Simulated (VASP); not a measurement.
Input of a VASP 6.6.1 run:

The input POSCAR:

```
Co
1.0
    2.4271453599      0.0000000000      0.0000000000
   -1.2135726799      2.1019695403      0.0000000000
    0.0000000000      0.0000000000      3.9126468420
Co
2
Direct
    0.3333333333      0.6666666667      0.2500000000
    0.6666666667      0.3333333333      0.7500000000
```

The input INCAR.step1:

```
SYSTEM = Co
PREC = Accurate
ENCUT = 520
ISMEAR = -1
SIGMA = 0.1
LREAL = .FALSE.
LASPH = .TRUE.
NELM = 60
NBANDS = 16
GGA = PE
ALGO = Normal
EDIFF = 1E-4
LWAVE = .TRUE.
LCHARG = .FALSE.
```

INCAR.step2

```
SYSTEM = Co
PREC = Accurate
ENCUT = 520
EDIFF = 1E-6
ISMEAR = -1
SIGMA = 0.1
LREAL = .FALSE.
LASPH = .TRUE.
NELM = 60
ALGO = Normal
ISIF = 2
LWAVE = .FALSE.
LCHARG = .FALSE.
METAGGA = R2SCAN
LMIXTAU = .TRUE.
NBANDS = 16
ISTART = 1
```

The input KPOINTS:

```
Automatic mesh
0
G
  15 15 8
  0 0 0
```

Potentials or basis: VASP PAW PBE potentials, release 64 (Co).

Launch:

```console
$ cat potpaw_PBE.64/Co/POTCAR > POTCAR
$ cp INCAR.step1 INCAR
$ mpirun -np 1 vasp_std > vasp.out
$ cp INCAR.step2 INCAR
$ mpirun -np 1 vasp_std > vasp.out
```

Q: Predict the band gap on the k mesh.

A: Zero (bands 9 and 10 overlap by 1.69 eV).

Q: Estimate the pressure.

A: 0.2 GPa.

Stress tensor (GPa, compression positive):
```
0.20 0.00 0.00
0.00 0.20 0.00
0.00 0.00 0.10
```

Caveat: the PAW data sets were made with another functional, which shifts forces and pressure a little; the run has no spin polarisation. Spin polarisation is off, so any magnetic state and its effect on volume and gap are missing.

Timing: the r2SCAN single point behind this (2 atoms in its input) took 2.3 min of wall time on one MPI rank of Intel Xeon Platinum 8259CL (Skylake/Cascade Lake). The host was shared, so the time is rough.
